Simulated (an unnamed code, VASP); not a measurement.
**One calculation of MnSb, two programs**

The input INCAR:

```
ALGO = Normal ; EDIFF = 1E-6
EDIFFG = -0.01 ; ENCUT = 600
GGA = RE ; IBRION = 2
ISIF = 3 ; ISMEAR = -1
ISPIN = 2 ; LASPH = T
LCHARG = F ; LMAXMIX = 4
LORBIT = 11 ; LREAL = F
LWAVE = F ; MAGMOM = 0 0 4 4
NELM = 150 ; NSW = 60
PREC = Accurate ; SIGMA = 0.05
```

Contents of KPOINTS:

```
k-points
0
Gamma
  7 7 5
```

File POSCAR:

```
MnSb
1.0
    4.1500000000      0.0000000000      0.0000000000
   -2.0750000000      3.5940054257      0.0000000000
    0.0000000000      0.0000000000      5.7800000000
Sb Mn
2 2
Direct
    0.6666666667      0.3333333333      0.7500000000
    0.3333333333      0.6666666667      0.2500000000
    0.0000000000      0.0000000000      0.5000000000
    0.0000000000      0.0000000000      0.0000000000
```

Contents of input.yaml:

```yaml
crystal:
  lattice:
    - [4.15, 0.0, 0.0]
    - [-2.075, 3.5940054257, 0.0]
    - [0.0, 0.0, 5.78]
  atoms:
    - { symbol: Sb, position: [0.6666666667, 0.3333333333, 0.75] }
    - { symbol: Sb, position: [0.3333333333, 0.6666666667, 0.25] }
    - { symbol: Mn, position: [0.0, 0.0, 0.5], spin: 4.0 }
    - { symbol: Mn, position: [0.0, 0.0, 0.0], spin: 4.0 }
hamiltonian:
  xc: revpbe
  pseudopotentials: { kind: paw }
magnetization:
  spin_polarized: true
kpoints:
  mp_grid: { grid: [7, 7, 5] }
scf:
  occupations: { method: fermi_dirac, width: 0.05 }
output:
  forces: true
  stress: true
relax:
  f_tol: 0.01
  max_steps: 40
  cell: { stress_tol: 0.05 }
```

Alike in both runs: task relaxation of cell and atoms; functional revPBE; k mesh 7 × 7 × 5; occupations fermi-dirac, width 0.05 eV; collinear spin.

|  | VASP | unnamed code |
| --- | --- | --- |
| version | VASP 6.6.1 | unnamed code |
| potentials or method | VASP PAW PBE potentials, release 64 (Sb, Mn_pv) | unnamed-code PAW |
| plane-wave cutoff (eV) | 600 | 420 |
| valence electrons in the cell | 36 | 60 |

|  | VASP | unnamed code | unnamed code less VASP |
| --- | --- | --- | --- |
| net moment per atom (μB) | 1.65 | 1.66 | +0.003 |
| size of the moment on the site where the two differ most (μB) | 3.36 | 3.39 | +0.033 |
| relaxed volume (Å³/atom) | 21.01 | 21.05 | +0.038 |
| relaxed length of the cell vector where the two differ most in proportion (Å) | 5.664 | 5.670 | +0.0062 |

VASP's potentials were made for PBE, not for revPBE. Site moments also hang on the region over which each program counts them. VASP's potentials hold 36 valence electrons a cell and the unnamed code's 60, so a difference there can come from the potentials and not from the codes.

Neither program's run includes spin-orbit coupling. Noted on the unnamed code's run: the plane-wave basis is chosen anew once the cell has moved, so the energies of steps on either side of that aren't comparable.

Run times:

- unnamed code: 22 s of wall time on 2 threads of an Intel Xeon Platinum 8259CL (Skylake/Cascade Lake), started by `dft run input.yaml --threads 2 --pin off --max-ram 5632MiB --backend cpu --events-out ev --progress --plain --runs-dir out`.

Each run was timed once on a host shared with other jobs, which can slow it. The unnamed code's time covers its whole relaxation, of 4 steps. The unnamed code was a development build.
